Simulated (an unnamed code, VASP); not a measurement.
**One calculation of AlN, two programs**

```
Al N
1.0
    -1.63784    2.83682    0.00000
     0.00000    0.00000    4.10063
     4.91352    2.83682    0.00000
Al N
4 4
Direct
  0.30701 0.75000 0.22852
  0.00000 0.75000 0.66667
  0.00000 0.25000 0.33333
  0.50000 0.25000 0.83333
  0.50000 0.25000 0.16667
  0.00000 0.25000 0.66667
  0.00000 0.75000 0.33333
  0.50000 0.75000 0.83333
```

Alike in both runs: task single point; functional LDA; k mesh 8 × 6 × 4; occupations gaussian, width 0.05 eV; no spin polarisation.

```csv
,VASP,unnamed code
version,VASP 6.6.1,unnamed code
potentials or method,"VASP PAW LDA potentials, release 64 (Al, N), cutoff 520 eV","scalar-relativistic, plane waves, PAW"
valence electrons in the cell,32,32
```

```csv
,VASP,unnamed code,unnamed code less VASP
gap on the k mesh at the Fermi level (eV),3.03,3.05,+0.022
least direct gap on the mesh (eV),3.03,3.05,+0.022
rms of the force components (eV/Å),19.596,21.163,+1.5664
```

LDA's correlation is that of Perdew and Zunger in VASP and of Perdew and Wang (1992) in the unnamed code. Atom by atom the forces differ by 1.569 eV/Å (rms over components).

Cost of the runs:

- unnamed code: 13 s of wall time on 2 threads of an Arm Neoverse N1, started by `dft run input.yaml --threads 2 --pin off --max-ram 4096MiB --backend cpu --events-out ev --progress --plain --runs-dir out`.

Each run was timed once on a host shared with other jobs, which can slow it. A run may also have computed things that aren't shown. The unnamed code was a development build. These times show the scale of the cost.
